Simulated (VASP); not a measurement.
# SiNi (Pnma) in VASP: further runs

SiNi is run at these levels: LDA; tasks: single point.

Everything below comes from runs of VASP 6.6.1. Logs are shortened: lines on timing, memory, paths and dates and some standing lists are left out, and cuts for length are marked.

### Step 1. The cell of the first run

Symmetry: Pnma, No. 62, orthorhombic system. Conventional cell: a = 5.128 Å, b = 3.264 Å, c = 5.495 Å, α = 90.00°, β = 90.00°, γ = 90.00°. Si (site symmetry m) has 6 Ni at 2.24 to 2.36 Å and 2 Si at 2.63 Å within 3.0 Å. Ni (site symmetry m) has 6 Si at 2.24 to 2.36 Å and 4 Ni at 2.62 to 2.66 Å within 3.0 Å.

### Step 2. Single point, LDA

File INCAR:

```
PREC     = Accurate       # precision mode
ENCUT    = 600            # plane-wave cutoff, eV
EDIFF    = 1E-6           # SCF threshold, eV
ISMEAR   = 0              # smearing method
SIGMA    = 0.1            # smearing width, eV
LREAL    = F              # projectors in reciprocal space
LASPH    = T              # aspherical terms in the spheres
NELM     = 120            # most SCF steps
ALGO     = Normal         # electronic algorithm
ISIF     = 2              # what is computed and relaxed
LWAVE    = F              # write WAVECAR
LCHARG   = T              # write CHGCAR
LELF     = T              # ELF
LVHAR    = T            
NBANDS   = 38             # bands
GGA_COMPAT= F
```

File KPOINTS:

```
Automatic mesh
0
Gamma
  4 6 4
```

File POSCAR:

```
SiNi
1.0
    5.1284516936      0.0000000000      0.0000000000
    0.0000000000      3.2636277855      0.0000000000
    0.0000000000      0.0000000000      5.4947702099
Si Ni
4 4
Direct
    0.3200052615      0.7500000000      0.0828779199
    0.1799947385      0.2500000000      0.5828779199
    0.8200052615      0.7500000000      0.4171220801
    0.6799947385      0.2500000000      0.9171220801
    0.0082287893      0.2500000000      0.1868959642
    0.4917712107      0.7500000000      0.6868959642
    0.5082287893      0.2500000000      0.3131040358
    0.9917712107      0.7500000000      0.8131040358
```

Potentials or basis: VASP PAW LDA potentials, release 64 (Si, Ni).

Launch:

```
$ cat potpaw_LDA.64/Si/POTCAR potpaw_LDA.64/Ni/POTCAR > POTCAR
$ mpirun -np 1 vasp_std > vasp.out
```

OUTCAR:

```text
PREC = Accurate
   ENCUT = 600
   EDIFF = 1E-6
   ISMEAR = 0
   LREAL = F
   LASPH = T
   NELM = 120
   ISIF = 2

 ion  position               nearest neighbor table
   1  0.320  0.750  0.083-   8 2.24   7 2.28   7 2.28   6 2.35   5 2.36   5 2.36   4 2.63   4 2.63

   2  0.180  0.250  0.583-   7 2.24   8 2.28   8 2.28   5 2.35   6 2.36   6 2.36   3 2.63   3 2.63

   3  0.820  0.750  0.417-   6 2.24   5 2.28   5 2.28   8 2.35   7 2.36   7 2.36   2 2.63   2 2.63

   4  0.680  0.250  0.917-   5 2.24   6 2.28   6 2.28   7 2.35   8 2.36   8 2.36   1 2.63   1 2.63

   5  0.008  0.250  0.187-   4 2.24   3 2.28   3 2.28   2 2.35   1 2.36   1 2.36   8 2.62   8 2.62
                             7 2.66   7 2.66
   6  0.492  0.750  0.687-   3 2.24   4 2.28   4 2.28   1 2.35   2 2.36   2 2.36   7 2.62   7 2.62
                             8 2.66   8 2.66
   7  0.508  0.250  0.313-   2 2.24   1 2.28   1 2.28   4 2.35   3 2.36   3 2.36   6 2.62   6 2.62
                             5 2.66   5 2.66
   8  0.992  0.750  0.813-   1 2.24   2 2.28   2 2.28   3 2.35   4 2.36   4 2.36   5 2.62   5 2.62
                             6 2.66   6 2.66

  LATTYP: Found a simple orthorhombic cell.
 ALAT       =     3.2636277855
 B/A-ratio  =     1.5713960141
 C/A-ratio  =     1.6836387514

  Lattice vectors:

 A1 = (   0.0000000000,  -3.2636277855,   0.0000000000)
 A2 = (   5.1284516936,   0.0000000000,   0.0000000000)
 A3 = (   0.0000000000,   0.0000000000,   5.4947702099)

Analysis of symmetry for initial positions (statically):
=====================================================================
 Subroutine PRICEL returns:
 Original cell was already a primitive cell.

 Routine SETGRP: Setting up the symmetry group for a
 simple orthorhombic supercell.

 Subroutine GETGRP returns: Found  8 space group operations
 (whereof  2 operations were pure point group operations)
 out of a pool of  8 trial point group operations.

The static configuration has the point symmetry S_2 .
 The point group associated with its full space group is D_2h.

Analysis of symmetry for dynamics (positions and initial velocities):
=====================================================================
 Subroutine PRICEL returns:
 Original cell was already a primitive cell.

 Routine SETGRP: Setting up the symmetry group for a
 simple orthorhombic supercell.

 Subroutine GETGRP returns: Found  8 space group operations
 (whereof  2 operations were pure point group operations)
 out of a pool of  8 trial point group operations.

The dynamic configuration has the point symmetry S_2 .
 The point group associated with its full space group is D_2h.
[... 112 lines left out ...]
   LREAL  =      F    real-space projection
[... 7 lines left out ...]
   TEBEG  =    0.0;   TEEND  =   0.0 temperature during run
   PSTRESS=    0.0 pullay stress
   NELECT =      56.0000    total number of electrons
   NUPDOWN=      -1.0000    fix difference up-down
   EMIN   =  10.00;   EMAX   =-10.00  energy-range for DOS
   EFERMI =   0.00;   METHOD = LEGACY
   ISMEAR =     0;   SIGMA  =   0.10  broadening in eV -4-tet -1-fermi 0-gaus
   EFERMI_NEDOS =   21; number of points for ismear=-14 and -15
   IALGO  =     38    algorithm
   IMIX   =      4    mixing-type and parameters
     AMIX     =   0.40;   BMIX     =  1.00
     AMIX_MAG =   1.60;   BMIX_MAG =  1.00
  volume/ion in A,a.u.               =      11.50        77.58
  Fermi-wavevector in a.u.,A,eV,Ry     =   1.387582  2.622150 26.196442  1.925384
  Thomas-Fermi vector in A             =   2.511790
   LORBIT       =      0    0 simple, 1 ext, 2 COOP (PROOUT), +10 PAW based schemes
   GGA     = CA    functional components
   LHFCALC =     F    Hartree Fock is set to
   AEXX    =    0.0000 exact exchange contribution
   IVDW    =     0    specifies the selected vdW correction
   LEPSILON=     F    determine dielectric tensor
   LRPA    =     F    only Hartree local field effects (RPA)
 non-spin polarized calculation
 Gauss-broadening in eV      SIGMA  =   0.10
  energy-cutoff  :      600.00
  volume of cell :       91.97
 maximum number of plane-waves:      3094
 NGX is ok and might be reduce to    42

 number of electron      55.9999988 magnetization

 Free energy of the ion-electron system (eV)
  ---------------------------------------------------
  ext. energy  EPLUGINS =         0.00000000
  ---------------------------------------------------
  free energy    TOTEN  =       -55.11004637 eV

  energy without entropy =      -55.10661690  energy(sigma->0) =      -55.10833163

 E-fermi :  11.0119     XC(G=0): -12.6676

 val. band max:       10.9136671976   @ k =   0.0000   0.0000   0.2500
 cond. band min:      11.0875505498   @ k =   0.0000   0.3333   0.0000
 fundamental gap:      0.1738833522
 Fermi energy:        11.0118770261

 k-point     1 :       0.0000    0.0000    0.0000
  band No.  band energies     occupation
      1      -2.3180      2.00000
      2       1.1647      2.00000
      3       2.4624      2.00000
      4       2.9444      2.00000
      5       4.2102      2.00000
      6       4.7102      2.00000
[... 973 lines left out ...]
     37      17.4664      0.00000
     38      17.4664      0.00000

 [... further k-points ...]

------------------------ aborting loop because EDIFF is reached ----------------------------------------

  FORCE on cell =-STRESS in cart. coord.  units (eV):
  Direction    XX          YY          ZZ          XY          YZ          ZX
  --------------------------------------------------------------------------------------
  -------------------------------------------------------------------------------------
  Total        0.3502695      0.3109236      0.4700912     -0.0000000      0.0000000      0.0000000
  in kB        6.1020603      5.4166142      8.1894784     -0.0000000      0.0000000      0.0000000
  external PRESSURE =       6.5693843 kB  Pullay stress =       0.0000000 kB

 VOLUME and BASIS-vectors are now :
 -----------------------------------------------------------------------------
  energy-cutoff  :      600.00
  volume of cell :       91.97
      direct lattice vectors                 reciprocal lattice vectors
     5.128451694  0.000000000  0.000000000     0.194990625  0.000000000  0.000000000
     0.000000000  3.263627786  0.000000000     0.000000000  0.306407491  0.000000000
     0.000000000  0.000000000  5.494770210     0.000000000  0.000000000  0.181991232

 POSITION                                       TOTAL-FORCE (eV/Angst)
 -----------------------------------------------------------------------------------
      1.64113      2.44772      0.45540        -0.011606      0.000000      0.003389
      0.92309      0.81591      3.20278         0.011606     -0.000000      0.003389
      4.20536      2.44772      2.29199        -0.011606     -0.000000     -0.003389
      3.48732      0.81591      5.03938         0.011606     -0.000000     -0.003389
      0.04220      0.81591      1.02695         0.019714     -0.000000     -0.001353
      2.52202      2.44772      3.77434        -0.019714     -0.000000     -0.001353
      2.60643      0.81591      1.72043         0.019714      0.000000      0.001353
      5.08625      2.44772      4.46782        -0.019714      0.000000      0.001353
 -----------------------------------------------------------------------------------
    total drift:                                0.000000      0.000000      0.000000

  FREE ENERGIE OF THE ION-ELECTRON SYSTEM (eV)
  ---------------------------------------------------
  free  energy   TOTEN  =       -55.1100463713 eV

  energy  without entropy=      -55.1066168969  energy(sigma->0) =      -55.10833163
```

stdout:

```text
POSCAR found type information on POSCAR SiNi
 POSCAR found :  2 types and       8 ions
 scaLAPACK will be used
 LDA part: xc-table for (Slater(with rela. corr.)+CA(PZ))
 , standard interpolation
 POSCAR, INCAR and KPOINTS ok, starting setup
 FFT: planning ... GRIDC
 FFT: planning ... GRID_SOFT
 FFT: planning ... GRID
 WAVECAR not read
 entering main loop
```

Run time: 2.2 min. Hardware: 1 thread of Oxide Virtual Turin-like, shared host; peak memory 0.22 GiB.

What came out:

| Item | Value |
| --- | --- |
| Free energy | -55.1100 eV |
| Pressure | 0.7 GPa |
| Largest force | 0.020 eV/Å |
| Band gap on the k mesh | zero (bands 28 and 29 overlap by 1.57 eV) |

Forces in eV/Å, atoms in the order of the input:
```
Si  -0.012  0.000  0.003
Si   0.012  0.000  0.003
Si  -0.012  0.000 -0.003
Si   0.012  0.000 -0.003
Ni   0.020  0.000 -0.001
Ni  -0.020  0.000 -0.001
Ni   0.020  0.000  0.001
Ni  -0.020  0.000  0.001
```

Levels at points of the mesh, in eV from the Fermi level:
| k point | band 24 | band 25 | band 26 | band 27 | band 28 | band 29 | band 30 | band 31 | band 32 | band 33 |
| --- | --- | --- | --- | --- | --- | --- | --- | --- | --- | --- |
| (0.00, 0.00, 0.00) | -2.09 | -1.91 | -1.23 | -1.02 | -0.84 | 0.58 | 1.39 | 3.69 | 4.36 | 4.52 |
| (0.50, 0.00, 0.00) | -2.10 | -1.95 | -1.95 | 0.92 | 0.92 | 1.37 | 1.37 | 4.14 | 4.14 | 4.72 |
| (0.00, 0.50, 0.00) | -2.15 | -1.93 | -1.93 | -1.50 | -1.50 | -0.59 | -0.59 | 2.18 | 2.18 | 2.74 |
| (0.50, 0.50, 0.00) | -2.11 | -1.78 | -1.78 | -1.78 | -1.78 | 0.63 | 0.63 | 0.63 | 0.63 | 4.32 |
| (0.00, 0.00, 0.50) | -2.20 | -1.55 | -1.55 | -0.22 | -0.22 | 1.26 | 1.26 | 3.56 | 3.56 | 4.77 |
| (0.50, 0.00, 0.50) | -2.20 | -1.07 | -1.07 | 0.72 | 0.72 | 2.68 | 2.68 | 3.06 | 3.06 | 3.10 |
| (0.00, 0.50, 0.50) | -2.04 | -2.03 | -2.03 | -1.79 | -1.79 | 0.16 | 0.16 | 1.51 | 1.51 | 2.57 |
| (0.50, 0.50, 0.50) | -2.29 | -1.94 | -1.94 | -1.94 | -1.94 | 2.78 | 2.78 | 2.78 | 2.78 | 3.71 |

### Step 3. Single point, LDA

This run uses another cell than the first one, of 12.10 Å³/atom.

File INCAR:

```
SYSTEM = SiNi
PREC = Accurate
ENCUT = 600
EDIFF = 1E-6
ISMEAR = 0
SIGMA = 0.1
LREAL = .FALSE.
LASPH = .TRUE.
NELM = 120
ALGO = Normal
ISIF = 2
LWAVE = .FALSE.
LCHARG = .TRUE.
LELF = .TRUE.
LVHAR = .TRUE.
NBANDS = 38
GGA_COMPAT = .FALSE.
```

File KPOINTS:

```
regular mesh
0
G
  4 6 4
  0 0 0
```

File POSCAR:

```
SiNi
1.0
    5.1731000000      0.0000000000      0.0000000000
    0.0000000000      3.3381000000      0.0000000000
    0.0000000000      0.0000000000      5.6049000000
Si Ni
4 4
Direct
    0.3212800000      0.7500000000      0.0825000000
    0.1787200000      0.2500000000      0.5825000000
    0.8212800000      0.7500000000      0.4175000000
    0.6787200000      0.2500000000      0.9175000000
    0.0077900000      0.2500000000      0.1875200000
    0.4922100000      0.7500000000      0.6875200000
    0.5077900000      0.2500000000      0.3124800000
    0.9922100000      0.7500000000      0.8124800000
```

Potentials or basis: VASP PAW LDA potentials, release 64 (Si, Ni).

Launch:

```
$ cat potpaw_LDA.64/Si/POTCAR potpaw_LDA.64/Ni/POTCAR > POTCAR
$ mpirun -np 1 vasp_std > vasp.out
```

Run time: 2.8 min. Hardware: 1 thread of Oxide Virtual Turin-like, shared host; peak memory 0.23 GiB.

The run converged. Its results:

| Item | Value |
| --- | --- |
| Free energy | -54.9778 eV |
| Pressure | -8.7 GPa |
| Largest force | 0.153 eV/Å |
| Band gap on the k mesh | zero (bands 28 and 29 overlap by 1.61 eV) |

Forces in eV/Å, atoms in the order of the input:
```
Si  -0.152  0.000  0.015
Si   0.152  0.000  0.015
Si  -0.152  0.000 -0.015
Si   0.152  0.000 -0.015
Ni  -0.031  0.000  0.072
Ni   0.031  0.000  0.072
Ni  -0.031  0.000 -0.072
Ni   0.031  0.000 -0.072
```

Stress tensor (GPa, compression positive):
```
-7.62  0.00  0.00
 0.00 -9.29  0.00
 0.00  0.00 -9.18
```

Levels at points of the mesh, in eV from the Fermi level:
| k point | band 24 | band 25 | band 26 | band 27 | band 28 | band 29 | band 30 | band 31 | band 32 | band 33 |
| --- | --- | --- | --- | --- | --- | --- | --- | --- | --- | --- |
| (0.00, 0.00, 0.00) | -1.91 | -1.78 | -1.10 | -0.90 | -0.88 | 0.63 | 1.29 | 3.46 | 4.11 | 4.27 |
| (0.50, 0.00, 0.00) | -1.96 | -1.79 | -1.79 | 1.01 | 1.01 | 1.27 | 1.27 | 3.82 | 3.82 | 4.58 |
| (0.00, 0.50, 0.00) | -2.02 | -1.80 | -1.80 | -1.34 | -1.34 | -0.56 | -0.56 | 2.05 | 2.05 | 2.60 |
| (0.50, 0.50, 0.00) | -1.97 | -1.63 | -1.63 | -1.63 | -1.63 | 0.54 | 0.54 | 0.54 | 0.54 | 4.29 |
| (0.00, 0.00, 0.50) | -2.03 | -1.41 | -1.41 | -0.20 | -0.20 | 1.13 | 1.13 | 3.34 | 3.34 | 4.50 |
| (0.50, 0.00, 0.50) | -2.03 | -1.01 | -1.01 | 0.77 | 0.77 | 2.47 | 2.47 | 2.90 | 2.90 | 2.97 |
| (0.00, 0.50, 0.50) | -1.92 | -1.89 | -1.89 | -1.64 | -1.64 | 0.20 | 0.20 | 1.36 | 1.36 | 2.42 |
| (0.50, 0.50, 0.50) | -2.11 | -1.80 | -1.80 | -1.80 | -1.80 | 2.62 | 2.62 | 2.62 | 2.62 | 3.57 |

Caveat: the cell stands under tension.

### Step 4. Single point, LDA

File INCAR:

```
  ALGO = Normal
  EDIFF = 1E-6
  ENCUT = 600
  GGA_COMPAT = False
  ISIF = 2
  ISMEAR = 0
  LASPH = True
  LCHARG = False
  LREAL = False
  LWAVE = False
  NBANDS = 38
  NELM = 120
  PREC = Accurate
  SIGMA = 0.1
```

File KPOINTS:

```
k-points
0
Gamma
  8 12 8
```

File POSCAR:

```
SiNi
1.0
    5.0435165884      0.0000000000      0.0000000000
    0.0000000000      3.3379681123      0.0000000000
    0.0000000000      0.0000000000      5.4732952396
Si Ni
4 4
Direct
    0.3200717687      0.7500000000      0.0873743237
    0.1799282313      0.2500000000      0.5873743237
    0.8200717687      0.7500000000      0.4126256763
    0.6799282313      0.2500000000      0.9126256763
    0.0091636762      0.2500000000      0.1878423306
    0.4908363238      0.7500000000      0.6878423306
    0.5091636762      0.2500000000      0.3121576694
    0.9908363238      0.7500000000      0.8121576694
```

Launch:

```
$ cat potpaw_LDA.64/Si/POTCAR potpaw_LDA.64/Ni/POTCAR > POTCAR
$ mpirun -np 1 vasp_std > vasp.out
```

Run time: 12 min. Hardware: 1 thread of Oxide Virtual Turin-like, shared host; peak memory 0.57 GiB.

It converged, with:

* Free energy: -55.0753 eV
* Pressure: 0.3 GPa
* Largest force: 0.016 eV/Å
* Band gap on the k mesh: zero (bands 28 and 29 overlap by 1.95 eV)

Forces on the atoms (eV/Å):
```
Si   0.001  0.000  0.003
Si  -0.001  0.000  0.003
Si   0.001  0.000 -0.003
Si  -0.001  0.000 -0.003
Ni   0.015  0.000 -0.006
Ni  -0.015  0.000 -0.006
Ni   0.015  0.000  0.006
Ni  -0.015  0.000  0.006
```

Stress tensor (GPa, compression positive):
```
0.32 0.00 0.00
0.00 0.19 0.00
0.00 0.00 0.32
```

Levels at points of the mesh, in eV from the Fermi level:
```
           k point  band 24  band 25  band 26  band 27  band 28  band 29  band 30  band 31  band 32  band 33
(0.00, 0.00, 0.00)    -2.15    -1.87    -1.37    -1.21    -0.98     0.70     1.46     3.42     3.82     4.07
(0.50, 0.00, 0.00)    -2.19    -1.99    -1.99     0.99     0.99     1.14     1.14     3.79     3.79     4.79
(0.00, 0.50, 0.00)    -2.32    -2.08    -2.08    -1.52    -1.52    -0.63    -0.63     2.12     2.12     2.67
(0.50, 0.50, 0.00)    -2.28    -1.83    -1.83    -1.83    -1.83     0.51     0.51     0.51     0.51     4.44
(0.00, 0.00, 0.50)    -2.24    -1.46    -1.46    -0.19    -0.19     0.83     0.83     3.45     3.45     4.53
(0.50, 0.00, 0.50)    -2.23    -0.97    -0.97     0.87     0.87     2.37     2.37     2.65     2.65     3.04
(0.00, 0.50, 0.50)    -2.20    -2.17    -2.17    -1.82    -1.82     0.20     0.20     1.44     1.44     2.43
(0.50, 0.50, 0.50)    -2.38    -2.05    -2.05    -2.05    -2.05     2.71     2.71     2.71     2.71     3.71
```

Spin polarisation is off, so any magnetic state and its effect on volume and gap are missing.

### Step 5. Single point, LDA

This run uses another cell than the first one, of 11.53 Å³/atom.

File INCAR:

```
PREC = Accurate
ENCUT = 600
EDIFF = 1E-6
ISMEAR = -1
SIGMA = 0.15
LREAL = False
LASPH = True
NELM = 120
ALGO = Normal
ISIF = 2
LWAVE = False
LCHARG = True
GGA = CA
LELF = True
LVHAR = True
NBANDS = 38
GGA_COMPAT = False
```

File KPOINTS:

```
Automatic mesh
0
Gamma
  8 12 8
```

File POSCAR:

```
SiNi
1.0
    5.0564890150      0.0000000000      0.0000000000
    0.0000000000      3.3288382263      0.0000000000
    0.0000000000      0.0000000000      5.4790194644
Si Ni
4 4
Direct
    0.3200860136      0.7500000000      0.0866114799
    0.1799139864      0.2500000000      0.5866114799
    0.8200860136      0.7500000000      0.4133885201
    0.6799139864      0.2500000000      0.9133885201
    0.0090847722      0.2500000000      0.1878665928
    0.4909152278      0.7500000000      0.6878665928
    0.5090847722      0.2500000000      0.3121334072
    0.9909152278      0.7500000000      0.8121334072
```

Launch:

```
$ cat potpaw_LDA.64/Si/POTCAR potpaw_LDA.64/Ni/POTCAR > POTCAR
$ mpirun -np 1 vasp_std > vasp.out
```

It took 13 min on 1 thread of Oxide Virtual Turin-like, shared host; peak memory 0.57 GiB.

The run converged. Its results:

```
Free energy            : -55.1412 eV
Pressure               : 0.3 GPa
Largest force          : 0.016 eV/Å
Band gap on the k mesh : zero (bands 28 and 29 overlap by 1.92 eV)
```

Forces on the atoms (eV/Å):
```
Si   0.000  0.000  0.003
Si   0.000  0.000  0.003
Si   0.000  0.000 -0.003
Si   0.000  0.000 -0.003
Ni   0.015  0.000 -0.007
Ni  -0.015  0.000 -0.007
Ni   0.015  0.000  0.007
Ni  -0.015  0.000  0.007
```

Stress tensor (GPa, compression positive):
```
0.32 0.00 0.00
0.00 0.19 0.00
0.00 0.00 0.33
```

Levels at points of the mesh, in eV from the Fermi level:
| k point | band 24 | band 25 | band 26 | band 27 | band 28 | band 29 | band 30 | band 31 | band 32 | band 33 |
| --- | --- | --- | --- | --- | --- | --- | --- | --- | --- | --- |
| (0.00, 0.00, 0.00) | -2.14 | -1.88 | -1.30 | -1.22 | -1.00 | 0.68 | 1.45 | 3.45 | 3.89 | 4.13 |
| (0.50, 0.00, 0.00) | -2.18 | -1.99 | -1.99 | 1.04 | 1.04 | 1.11 | 1.11 | 3.84 | 3.84 | 4.78 |
| (0.00, 0.50, 0.00) | -2.32 | -2.06 | -2.06 | -1.51 | -1.51 | -0.63 | -0.63 | 2.12 | 2.12 | 2.68 |
| (0.50, 0.50, 0.00) | -2.26 | -1.83 | -1.83 | -1.83 | -1.83 | 0.52 | 0.52 | 0.52 | 0.52 | 4.42 |
| (0.00, 0.00, 0.50) | -2.24 | -1.47 | -1.47 | -0.20 | -0.20 | 0.89 | 0.89 | 3.47 | 3.47 | 4.55 |
| (0.50, 0.00, 0.50) | -2.23 | -0.98 | -0.98 | 0.84 | 0.84 | 2.40 | 2.40 | 2.71 | 2.71 | 3.04 |
| (0.00, 0.50, 0.50) | -2.18 | -2.16 | -2.16 | -1.82 | -1.82 | 0.19 | 0.19 | 1.44 | 1.44 | 2.44 |
| (0.50, 0.50, 0.50) | -2.37 | -2.04 | -2.04 | -2.04 | -2.04 | 2.71 | 2.71 | 2.71 | 2.71 | 3.71 |

Spin polarisation is off, so any magnetic state and its effect on volume and gap are missing.

### Step 6. Summary

| cell | k mesh | smearing | gap on the mesh (eV) | pressure (GPa) | largest force (eV/Å) |
| --- | --- | --- | --- | --- | --- |
| a = 5.128, b = 3.264, c = 5.495 Å, 8 atoms, atomic positions A | 4 × 6 × 4 | gaussian 0.1 eV | none | 0.7 | 0.02 |
| a = 5.173, b = 3.338, c = 5.605 Å, 8 atoms, atomic positions B | 4 × 6 × 4 | gaussian 0.1 eV | none | -8.7 | 0.15 |
| a = 5.044, b = 3.338, c = 5.473 Å, 8 atoms, atomic positions C | 8 × 12 × 8 | gaussian 0.1 eV | none | 0.3 | 0.02 |
| a = 5.056, b = 3.329, c = 5.479 Å, 8 atoms, atomic positions D | 8 × 12 × 8 | fermi-dirac 0.15 eV | none | 0.3 | 0.02 |

Alike in all rows: task single point; level LDA; potentials or basis VASP PAW LDA potentials, release 64 (Si, Ni); no spin polarisation; cutoff (eV) 600.

Caveats: the cell stands under tension (at least some runs).

Total energies depend on the potentials used, so only differences within one code and one set of settings carry meaning.

The gap in the log of VASP goes by the Fermi energy; the results here count the filled bands.